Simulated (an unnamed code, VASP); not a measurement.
**One calculation of SrB, two programs**

The input INCAR:

```
SYSTEM = SrB
ALGO = Normal
EDIFF = 1E-6
EDIFFG = -0.04
ENCUT = 600
GGA = PE
IBRION = 2
ISIF = 3
ISMEAR = 0
LASPH = .TRUE.
LCHARG = .FALSE.
LREAL = .FALSE.
LWAVE = .FALSE.
NELM = 60
NSW = 90
PREC = Accurate
SIGMA = 0.1
```

The input KPOINTS:

```
k-points
0
G
  6 6 6
  0 0 0
```

The input POSCAR:

```
SrB
1.0
    0.0000000000      2.6497424100      2.6497424100
    2.6497424100      0.0000000000      2.6497424100
    2.6497424100      2.6497424100      0.0000000000
Sr B
1 1
Direct
    0.0000000000      0.0000000000      0.0000000000
    0.5000000000      0.5000000000      0.5000000000
```

Input for the unnamed code:

```yaml
crystal:
  lattice:
    - [0.0, 2.64974241, 2.64974241]
    - [2.64974241, 0.0, 2.64974241]
    - [2.64974241, 2.64974241, 0.0]
  atoms:
    - { symbol: Sr, position: [0.0, 0.0, 0.0] }
    - { symbol: B, position: [0.5, 0.5, 0.5] }
basis:
  ecutwfc: 420
kpoints:
  mp_grid: { grid: [6, 6, 6] }
hamiltonian:
  xc: pbe
scf:
  occupations: { method: gaussian, width: 0.1 }
  lower_state_search: "off"
output:
  forces: true
  stress: true
  eigenvalues: true
relax:
  adjacent_minimum: "off"
  f_tol: 0.04
  max_steps: 70
  cell: { stress_tol: 0.4 }
```

Change from the starting cell: species swapped into the YbAs type (Fm-3m, No. 225).

Alike in both runs: task relaxation of cell and atoms; functional PBE; k mesh 6 × 6 × 6; occupations gaussian, width 0.1 eV; no spin polarisation.

|  | VASP | unnamed code |
| --- | --- | --- |
| version | VASP 6.6.1 | unnamed code |
| potentials or method | VASP PAW PBE potentials, release 64 (Sr_sv, B), cutoff 600 eV | scalar-relativistic, plane waves, PAW |
| valence electrons in the cell | 13 | 13 |

```csv
,VASP,unnamed code,unnamed code less VASP
"gap on the k mesh at the Fermi level, each at its own relaxed structure (eV)",none,none,-
relaxed volume (Å³/atom),26.49,26.45,-0.047
relaxed cell length with the largest relative difference (Å),4.216,4.213,-0.0025
```

A gap of «none» marks a metal or a gap that the smearing closes.

Noted on VASP's run: the volume moved by over 15 %.

Time and hardware:

- unnamed code: 6.7 s of wall time on 1 thread of an Arm Neoverse N1, started by `dft run input.yaml --threads 1 --pin off --max-ram 2560MiB --backend cpu --events-out ev --progress --plain --runs-dir out`.

Each time is that of a single run on a shared host, so it is rough. The unnamed code's time covers its whole relaxation, of 5 steps. The unnamed code was a development build. These times show the scale of the cost.
